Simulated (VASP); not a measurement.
Input of a VASP 6.6.1 run:

The input INCAR:

```
PREC     = Accurate       # precision mode
ENCUT    = 650            # plane-wave cutoff, eV
EDIFF    = 1E-6           # SCF threshold, eV
ISMEAR   = 0              # smearing method
SIGMA    = 0.05           # smearing width, eV
LREAL    = F              # projectors in reciprocal space
LASPH    = T              # aspherical terms in the spheres
NELM     = 120            # most SCF steps
ALGO     = Normal         # electronic algorithm
ISIF     = 2              # what is computed and relaxed
LWAVE    = F              # write WAVECAR
LCHARG   = T              # write CHGCAR
GGA      = PE             # functional
LELF     = T              # ELF
LVHAR    = T            
NBANDS   = 92             # bands
GGA_COMPAT= F
```

Contents of KPOINTS:

```
regular mesh
0
Gamma
  4 3 4
```

Contents of POSCAR:

```
LiTc12
1.0
    5.4800000000      0.0000000000      0.0000000000
   -4.1100000000      7.1187290000      0.0000000000
    0.0000000000      0.0000000000      4.3949600000
Tc Li
12 1
Direct
   -0.0033029132      0.0145187434     -0.0039677267
    0.1603676953      0.2210109417      0.4730862169
    0.0168248222      0.3431944101     -0.0219608370
    0.1850860355      0.5695609427      0.4832043978
    0.0128490644      0.6630454678     -0.0410502030
    0.0536314104      0.8376696177      0.4274168593
    0.5101376288      0.0050509016      0.0752236653
    0.7332920977      0.2670218237      0.4781413255
    0.5129674485      0.3411378632     -0.0023074158
    0.6367539780      0.5441318247      0.5108888363
    0.5090462521      0.6747611828      0.0069861842
    0.6478215810      0.9044944680      0.5342237472
    0.3614239954      0.0620991472      0.6686117735
```

Potentials or basis: VASP PAW PBE potentials, release 64 (Tc_pv, Li_sv).

Run with:

```sh
$ cat potpaw_PBE.64/Tc_pv/POTCAR potpaw_PBE.64/Li_sv/POTCAR > POTCAR
$ mpirun -np 1 vasp_std > vasp.out
```

Q: What does it give for the largest force?

A: 0.391 eV/Å.

Q: Estimate the pressure.

A: 22.8 GPa.

Q: Predict the band gap on the k mesh.

A: Zero (an odd number of electrons rules out a gap without spin polarisation).

Forces on the atoms (eV/Å):
```
Tc  -0.110  0.019 -0.002
Tc   0.016  0.031 -0.105
Tc  -0.016  0.015 -0.064
Tc  -0.011 -0.033 -0.062
Tc   0.012  0.024 -0.098
Tc   0.040  0.003 -0.258
Tc   0.059 -0.003  0.195
Tc   0.007 -0.027 -0.066
Tc   0.009  0.055 -0.013
Tc   0.013  0.009  0.023
Tc  -0.004 -0.026  0.015
Tc   0.004 -0.022  0.048
Li  -0.018 -0.044  0.389
```

Cost: a run of the PBE single point behind this (13 atoms in its input) needed 13 min of wall time on one MPI rank of Intel Xeon (Emerald Rapids). The host was shared with other jobs.
